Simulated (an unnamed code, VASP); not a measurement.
**One calculation of TlCl, two programs**

The input INCAR:

```
ALGO     = Normal         # electronic algorithm
EDIFF    = 1E-6           # SCF threshold, eV
ENCUT    = 500            # plane-wave cutoff, eV
GGA      = PE             # functional
GGA_COMPAT= F            
ISIF     = 2              # what is computed and relaxed
ISMEAR   = -1             # smearing method
LASPH    = T              # aspherical terms in the spheres
LCHARG   = T              # write CHGCAR
LELF     = T              # ELF
LREAL    = F              # projectors in reciprocal space
LVHAR    = T            
LWAVE    = F              # write WAVECAR
NBANDS   = 17             # bands
NELM     = 120            # most SCF steps
PREC     = Accurate       # precision mode
SIGMA    = 0.02           # smearing width, eV
```

File KPOINTS:

```
k-points
0
Gamma
  8 8 8
```

POSCAR

```
TlCl
1.0
    3.8340000000      0.0000000000      0.0000000000
    0.0000000000      3.8340000000      0.0000000000
    0.0000000000      0.0000000000      3.8340000000
Tl Cl
1 1
Direct
    0.0000000000      0.0000000000      0.0000000000
    0.5000000000      0.5000000000      0.5000000000
```

Input for the unnamed code:

```yaml
crystal:
  lattice:
    - [3.834, 0.0, 0.0]
    - [0.0, 3.834, 0.0]
    - [0.0, 0.0, 3.834]
  atoms:
    - { symbol: Tl, position: [0.0, 0.0, 0.0] }
    - { symbol: Cl, position: [0.5, 0.5, 0.5] }
kpoints:
  mp_grid: { grid: [8, 8, 8] }
  band_path:
    path:
      - [0.0, 0.0, 0.0]
      - [0.0, 0.5, 0.0]
      - [0.5, 0.5, 0.0]
      - [0.0, 0.0, 0.0]
      - [0.5, 0.5, 0.5]
      - [0.0, 0.5, 0.0]
      - [0.5, 0.5, 0.5]
      - [0.5, 0.5, 0.0]
    npoints: 8
scf:
  occupations: { method: fermi_dirac, width: 0.02 }
hamiltonian:
  xc: pbe
  pseudopotentials: { kind: all_electron, lapw: { basis_error: 0.0005 } }
output:
  forces: true
  stress: true
  eigenvalues: true
  populations: true
  dos: { projected: true, de: 0.2, e_range: [-14, 8] }
```

Alike in both runs: task single point; functional PBE; k mesh 8 × 8 × 8; occupations fermi-dirac, width 0.02 eV; no spin polarisation.

|  | VASP | unnamed code |
| --- | --- | --- |
| version | VASP 6.6.1 | unnamed code |
| potentials or method | VASP PAW PBE potentials, release 64 (Tl_d, Cl), cutoff 500 eV | all-electron LAPW, scalar-relativistic |

|  | VASP | unnamed code | unnamed code less VASP |
| --- | --- | --- | --- |
| gap on the k mesh at the Fermi level (eV) | 2.08 | 2.08 | -0.007 |
| pressure (GPa) | 1.2 | 1.3 | +0.07 |

The unnamed code ran all-electron here, and VASP with PAW potentials.

Neither program's run includes spin-orbit coupling.

How long it took:

|  | unnamed code | VASP |
| --- | --- | --- |
| wall time | 7.1 s | not given |
| run on | 1 thread | 1 core |
| processor | not recorded | AMD EPYC 7R13 (Zen 3) |
| launch command | `dft run input.yaml --threads 1 --pin off --max-ram 2048MiB --backend cpu --events-out ev --progress --plain --runs-dir out` | `mpirun -np 1 vasp_std > vasp.out` |

Each run was timed once on a shared host, so it is rough. A run may also have computed things that aren't shown. The unnamed code was a development build.
